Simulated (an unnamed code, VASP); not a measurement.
**Two plane-wave programs on Al5N**

File INCAR:

```
PREC = Accurate
ENCUT = 520
EDIFF = 1E-6
ISMEAR = 0
SIGMA = 0.1
LREAL = False
LASPH = True
NELM = 150
ALGO = Normal
ISIF = 2
LWAVE = False
LCHARG = False
ISPIN = 2
MAGMOM = 0 0 0 0 0 0 0 0 0 0 1 1
LORBIT = 11
GGA = PE
NBANDS = 36
```

The input KPOINTS:

```
regular mesh
0
Gamma
  4 4 2
```

The input POSCAR:

```
Al5N
1.0
    4.7270925833      0.0000000000      0.0000000000
    0.0216860485      4.9584615796      0.0000000000
    0.1086588621      0.3959822759      8.4494289620
Al N
10 2
Direct
    0.0463541625      0.8253754959      0.1794841396
    0.9746676851      0.3549577778      0.7037594865
    0.9711442439      0.3255914979      0.0340334600
    0.9714582052      0.8353088882      0.5242120800
    0.9755429919      0.3363609031      0.3731121291
    0.9091209708      0.8507199908      0.8661902732
    0.4857745149      0.4578504763      0.2145805976
    0.4502727273      0.0606005456      0.6770357861
    0.4800868190      0.9671322412      0.3636198022
    0.4581755136      0.4713342937      0.8821979396
    0.7632263288      0.6825288684      0.3326053350
    0.5141758370      0.8322390211      0.8491689713
```

Input for the unnamed code:

```yaml
crystal:
  lattice:
    - [4.7270925833, 0.0, 0.0]
    - [0.0216860485, 4.9584615796, 0.0]
    - [0.1086588621, 0.3959822759, 8.449428962]
  atoms:
    - { symbol: Al, position: [0.0463541625, 0.8253754959, 0.1794841396] }
    - { symbol: Al, position: [0.9746676851, 0.3549577778, 0.7037594865] }
    - { symbol: Al, position: [0.9711442439, 0.3255914979, 0.03403346] }
    - { symbol: Al, position: [0.9714582052, 0.8353088882, 0.52421208] }
    - { symbol: Al, position: [0.9755429919, 0.3363609031, 0.3731121291] }
    - { symbol: Al, position: [0.9091209708, 0.8507199908, 0.8661902732] }
    - { symbol: Al, position: [0.4857745149, 0.4578504763, 0.2145805976] }
    - { symbol: Al, position: [0.4502727273, 0.0606005456, 0.6770357861] }
    - { symbol: Al, position: [0.480086819, 0.9671322412, 0.3636198022] }
    - { symbol: Al, position: [0.4581755136, 0.4713342937, 0.8821979396] }
    - { symbol: "N", position: [0.7632263288, 0.6825288684, 0.332605335], spin: 1.0 }
    - { symbol: "N", position: [0.514175837, 0.8322390211, 0.8491689713], spin: 1.0 }
basis:
  ecutwfc: 420
kpoints:
  mp_grid: { grid: [4, 4, 2] }
hamiltonian:
  xc: pbe
scf:
  occupations: { method: gaussian, width: 0.1 }
  lower_state_search: "off"
output:
  forces: true
  stress: true
  eigenvalues: true
  populations: true
magnetization:
  spin_polarized: true
```

Change from the starting cell: the structure that the rattled cell fell into.

Alike in both runs: task single point; functional PBE; k mesh 4 × 4 × 2; occupations gaussian, width 0.1 eV; collinear spin.

|  | VASP | unnamed code |
| --- | --- | --- |
| version | VASP 6.6.1 | unnamed code |
| potentials or method | VASP PAW PBE potentials, release 64 (Al, N) | scalar-relativistic, plane waves, PAW |
| plane-wave cutoff (eV) | 520 | 420 |
| valence electrons in the cell | 40 | 40 |

|  | VASP | unnamed code | unnamed code less VASP |
| --- | --- | --- | --- |
| gap on the k mesh at the Fermi level (eV) | none | none | - |
| pressure (GPa) | -0.1 | 0.0 | +0.07 |
| rms of the force components (eV/Å) | 0.008 | 0.007 | -0.0009 |
| net moment per atom (μB) | 0.00 | 0.00 | 0.000 |

Atom by atom the forces differ by 0.003 eV/Å (rms over components). A gap of «none» marks a metal or a gap that the smearing closes. The unnamed code's warnings: seeded moment not kept.

The k mesh is coarse, so the values compare programs but aren't converged.

Run times:

|  | unnamed code | VASP |
| --- | --- | --- |
| wall time | 37 s | not given |
| run on | 1 thread | 1 core |
| processor | Intel Xeon at 2.7 GHz | Intel Xeon Platinum 8375C (Ice Lake) |
| launch command | `dft run input.yaml --threads 1 --pin off --max-ram 2560MiB --backend cpu --events-out ev --progress --plain --runs-dir out` | `mpirun -np 1 vasp_std > vasp.out` |

Each time is that of a single run on a shared host, so it is rough. A time includes anything else that the run computed. The unnamed code was a development build.
